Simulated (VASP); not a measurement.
A run of VASP 6.6.1 is set up as follows.

INCAR

```
SYSTEM = SiO2
ALGO = Normal
EDIFF = 1E-6
ENCUT = 520
ISIF = 2
ISMEAR = 0
LASPH = .True.
LCHARG = .False.
LREAL = .False.
LWAVE = .False.
NBANDS = 44
NELM = 80
PREC = Accurate
SIGMA = 0.02
```

File KPOINTS:

```
k-points
0
Gamma
  6 6 4
  0 0 0
```

POSCAR

```
SiO2
1.0
    5.0225709136      0.0000000000      0.0000000000
    0.0000000000      5.0225709136      0.0000000000
    0.0000000000      0.0000000000      6.9814752993
Si O
4 8
Direct
    0.2039021899      0.2039021899      0.0000000000
    0.2960978101      0.7039021899      0.7500000000
    0.7039021899      0.2960978101      0.2500000000
    0.7960978101      0.7960978101      0.5000000000
    0.5966851097      0.7405697077      0.6756300112
    0.4033148903      0.2594302923      0.1756300112
    0.7405697077      0.5966851097      0.3243699888
    0.2405697077      0.9033148903      0.9256300112
    0.2594302923      0.4033148903      0.8243699888
    0.0966851097      0.7594302923      0.5743699888
    0.9033148903      0.2405697077      0.0743699888
    0.7594302923      0.0966851097      0.4256300112
```

Potentials or basis: VASP PAW LDA potentials, release 64 (Si, O).

The run is started by

```console
$ cat potpaw_LDA.64/Si/POTCAR potpaw_LDA.64/O/POTCAR > POTCAR
$ mpirun -np 1 vasp_std > vasp.out
```

Problem. Estimate the pressure.

Solution. 0.0 GPa.

Problem. Estimate the largest force.

Solution. 0.023 eV/Å.

Forces on the atoms (eV/Å):
```
Si  -0.015 -0.015  0.000
Si   0.015 -0.015  0.000
Si  -0.015  0.015  0.000
Si   0.015  0.015  0.000
O    0.021 -0.003  0.009
O   -0.021  0.003  0.009
O   -0.003  0.021 -0.009
O   -0.003 -0.021  0.009
O    0.003 -0.021 -0.009
O    0.021  0.003 -0.009
O   -0.021 -0.003 -0.009
O    0.003  0.021  0.009
```

Caveat: the cell differs from its parent crystal (equal strain along all axes, cell held: +1.5 %, then relaxed in part).

Cost: the LDA single point behind this (12 atoms in its input) took 2.6 min (wall time) on one MPI rank of Intel Xeon Platinum 8488C (Sapphire Rapids). The host was shared with other jobs, which can slow a run.
